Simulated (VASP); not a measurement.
Here is a VASP 6.6.1 calculation.

Contents of INCAR:

```
SYSTEM = SiO2
ALGO = Normal ; EDIFF = 1E-7
ENCUT = 520 ; GGA = PS
ISIF = 2 ; ISMEAR = -1
LASPH = .True. ; LCHARG = .True.
LELF = .True. ; LREAL = .False.
LVHAR = .True. ; LWAVE = .False.
NBANDS = 44 ; NELM = 100
PREC = Accurate ; SIGMA = 0.02
```

KPOINTS

```
k-points
0
Gamma
  6 6 4
  0 0 0
```

Contents of POSCAR:

```
SiO2
1.0
    5.0634470641      0.0000000000      0.0000000000
   -2.5317235321      4.3850737882      0.0000000000
    0.0000000000      0.0000000000      8.5941381489
Si O
4 8
Direct
    0.6666666667      0.3333333333      0.9371661547
    0.6666666667      0.3333333333      0.5628338453
    0.3333333333      0.6666666667      0.0628338453
    0.3333333333      0.6666666667      0.4371661547
    0.0000000000      0.4141965796      0.0000000000
    0.4141965796      0.4141965796      0.5000000000
    0.5858034204      0.0000000000      0.5000000000
    0.5858034204      0.5858034204      0.0000000000
    0.0000000000      0.5858034204      0.5000000000
    0.6666666667      0.3333333333      0.7500000000
    0.3333333333      0.6666666667      0.2500000000
    0.4141965796      0.0000000000      0.0000000000
```

Potentials or basis: VASP PAW PBE potentials, release 64 (Si, O).

Launch:

```bash
$ cat potpaw_PBE.64/Si/POTCAR potpaw_PBE.64/O/POTCAR > POTCAR
$ mpirun -np 1 vasp_std > vasp.out
```

Task: Predict the largest force.

Result: 0.019 eV/Å.

Task: Estimate the pressure.

Result: 0.4 GPa.

Task: Estimate the band gap on the k mesh.

Result: 5.53 eV (least direct gap 5.59 eV).

Forces on the atoms (eV/Å):
```
Si   0.000  0.000 -0.009
Si   0.000  0.000  0.009
Si   0.000  0.000  0.009
Si   0.000  0.000 -0.009
O    0.009 -0.016  0.000
O   -0.009 -0.016  0.000
O    0.019  0.000  0.000
O    0.009  0.016  0.000
O   -0.009  0.016  0.000
O    0.000  0.000  0.000
O    0.000  0.000  0.000
O   -0.019  0.000  0.000
```

Caveat: the PAW data sets were made with another functional, which shifts forces and pressure a little. A k mesh can miss the band edges.

Cost: the PBEsol single point behind this (12 atoms in its input) needed 2.2 min (wall time) on one MPI rank of Intel Xeon 6975P-C (Granite Rapids). The host was shared with other jobs, which can slow a run.
